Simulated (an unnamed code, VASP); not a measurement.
**Two plane-wave programs on B2As3**

```
B As
1.0
     3.29740    0.00000    0.00000
    -1.64870    2.85563    0.00000
     0.00000    0.00000    8.05666
B As
2 3
Cartesian
  0.0000 1.9038 1.6246
  1.6487 0.9519 6.4320
  0.0000 0.0000 0.0000
  0.0000 1.9038 5.5633
  1.6487 0.9519 2.4933
```

Alike in both runs: functional r2SCAN; k mesh 12 × 12 × 6; occupations gaussian, width 0.1 eV; no spin polarisation.

The unnamed code relaxed the structure, and its values are those at the end. VASP's run is a single point on that final structure, the one shown.

|  | VASP | unnamed code |
| --- | --- | --- |
| version | VASP 6.6.1 | unnamed code |
| potentials or method | VASP PAW PBE potentials, release 64 (B, As) | scalar-relativistic, plane waves, PAW |
| plane-wave cutoff (eV) | 520 | 500 |
| valence electrons in the cell | 21 | 51 |

The unnamed code gave:

```
gap on the k mesh at the Fermi level (eV) : none
pressure (GPa)                            : 0.0
rms of the force components (eV/Å)        : 0.000
```

Q: Which values does VASP return?

A: gap on the k mesh at the Fermi level (eV): none; pressure (GPa): 0.1; rms of the force components (eV/Å): 0.010.

VASP's potentials were made for PBE, not for r2SCAN. A gap of «none» marks a metal or a gap that the smearing closes. VASP's potentials hold 21 valence electrons a cell and the unnamed code's 51, so a difference there can come from the potentials and not from the codes.

Cost of the runs:

|  | unnamed code | VASP |
| --- | --- | --- |
| wall time | 206 s | not given |
| run on | 1 thread | 1 core |
| processor | Arm Neoverse V2 | Intel Xeon 8259CL |
| launch command | `dft run input.yaml --threads 1 --pin off --max-ram 2560MiB --backend cpu --events-out ev --progress --plain --runs-dir out` | `mpirun -np 1 vasp_std > vasp.out` |

Each time is that of a single run on a shared host, so it is rough. The unnamed code's time covers its whole relaxation, of 8 steps. The unnamed code was a development build. These times show the scale of the cost.
